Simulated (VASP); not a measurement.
Set up this calculation in VASP 6.6.1, as the native input.

- Task: single point
- Functional: PBE
- Potentials or basis: VASP PAW PBE potentials, release 64 (Ti_sv)
- Cutoff: 400 eV
- k mesh: 1 × 1 × 1
- Occupations: methfessel-paxton, width 0.1 eV
- Spin: collinear spin, ferromagnetic start
- Starting moments: [2.0] μB
- Dipole correction: no
- Further INCAR settings: ALGO = Normal; EDIFF = 1e-06; NBANDS = 16

The structure of Ti lies in POSCAR:

```
Ti
1.0
    8.5000000000      0.0000000000      0.0000000000
    0.0000000000      8.5000000000      0.0000000000
    0.0000000000      0.0000000000      8.5000000000
Ti
1
Direct
    0.0000000000      0.0000000000      0.0000000000
```

The input as run:

INCAR

```
ALGO = Normal ; EDIFF = 1E-6
ENCUT = 400 ; GGA = PE
GGA_COMPAT = F ; ISIF = 2
ISMEAR = 1 ; ISPIN = 2
LASPH = T ; LCHARG = F
LMAXMIX = 4 ; LORBIT = 11
LREAL = F ; LWAVE = F
MAGMOM = 2 ; NBANDS = 16
NELM = 200 ; PREC = Accurate
SIGMA = 0.1
```

KPOINTS

```
k-points
0
Gamma
  1 1 1
```

Potentials or basis: VASP PAW PBE potentials, release 64 (Ti_sv).

The run is started by

```sh
$ cat potpaw_PBE.64/Ti_sv/POTCAR > POTCAR
$ mpirun -np 1 vasp_gam > vasp.out
```

It gave:

The gap between the frontier levels is 0.08 eV and the net moment is 2.59 μB per cell. The site moments are Ti +1.95 μB and the valence electrons inside the program's atomic spheres are Ti 10.06.

Wall time 2.2 min on 1 thread of Intel Xeon 8259CL, on a shared host, peak memory 0.51 GiB.
